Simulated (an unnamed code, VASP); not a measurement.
## MgO: VASP beside the unnamed code

INCAR

```
PREC = Accurate ; ENCUT = 520
EDIFF = 1E-6 ; ISMEAR = 0
SIGMA = 0.02 ; LREAL = F
LASPH = T ; NELM = 120
ALGO = Normal ; ISIF = 2
LWAVE = F ; LCHARG = T
LDIPOL = T ; IDIPOL = 3
DIPOL = 0.5 0.5 0.500 ; LELF = T
LVHAR = T ; LVACPOTAV = T
NBANDS = 11 ; GGA_COMPAT = F
NELMDL = -8
```

The input KPOINTS:

```
Automatic mesh
0
Gamma
  9 9 1
```

The input POSCAR:

```
MgO
1.0
    3.0830000000      0.0000000000      0.0000000000
   -1.5415000000      2.6699563199      0.0000000000
    0.0000000000      0.0000000000     28.0000000000
Mg O
1 1
Direct
    0.3333333333      0.6666666667      0.5101964286
    0.6666666667      0.3333333333      0.4898035714
```

Input for the unnamed code:

```yaml
crystal:
  lattice:
    - [3.083, 0.0, 0.0]
    - [-1.5415, 2.6699563199, 0.0]
    - [0.0, 0.0, 28.0]
  atoms:
    - { symbol: Mg, position: [0.3333333333, 0.6666666667, 0.5101964286] }
    - { symbol: O, position: [0.6666666667, 0.3333333333, 0.4898035714] }
  periodic: [true, true, false]
basis:
  ecutwfc: 420
kpoints:
  mp_grid: { grid: [9, 9, 1] }
hamiltonian:
  xc: lda
scf:
  occupations: { method: gaussian, width: 0.02 }
output:
  forces: true
  stress: true
  eigenvalues: true
```

Alike in both runs: task single point; functional LDA; k mesh 9 × 9 × 1; occupations gaussian, width 0.02 eV; no spin polarisation.

|  | VASP | unnamed code |
| --- | --- | --- |
| version | VASP 6.6.1 | unnamed code |
| potentials or method | VASP PAW LDA potentials, release 64 (Mg, O), cutoff 520 eV | scalar-relativistic, plane waves, PAW |
| valence electrons in the cell | 8 | 16 |

|  | VASP | unnamed code | unnamed code less VASP |
| --- | --- | --- | --- |
| gap on the k mesh at the Fermi level (eV) | 1.42 | 1.45 | +0.027 |
| least direct gap on the mesh (eV) | 1.42 | 1.45 | +0.027 |
| rms of the force components (eV/Å) | 1.430 | 1.424 | -0.0061 |

LDA's correlation is that of Perdew and Zunger in VASP and of Perdew and Wang (1992) in the unnamed code. Atom by atom the forces differ by 0.006 eV/Å (rms over components). VASP's potentials hold 8 valence electrons a cell and the unnamed code's 16, so a difference there can come from the potentials and not from the codes.

Cost of the runs:

|  | VASP | unnamed code |
| --- | --- | --- |
| wall time | not given | 0.65 s |
| run on | 1 core | 4 threads |
| processor | Intel Xeon 6975P-C (Granite Rapids) | Intel Xeon 6975P-C (Granite Rapids) |
| launch command | `mpirun -np 1 vasp_std > vasp.out` | `dft run input.yaml --threads 4 --pin off --max-ram 12288MiB --backend cpu --events-out ev --progress --plain --runs-dir out` |

Each run was timed once on a shared host, so it is rough. A run may also have computed things that aren't shown. The unnamed code was a development build. These times show the scale of the cost.
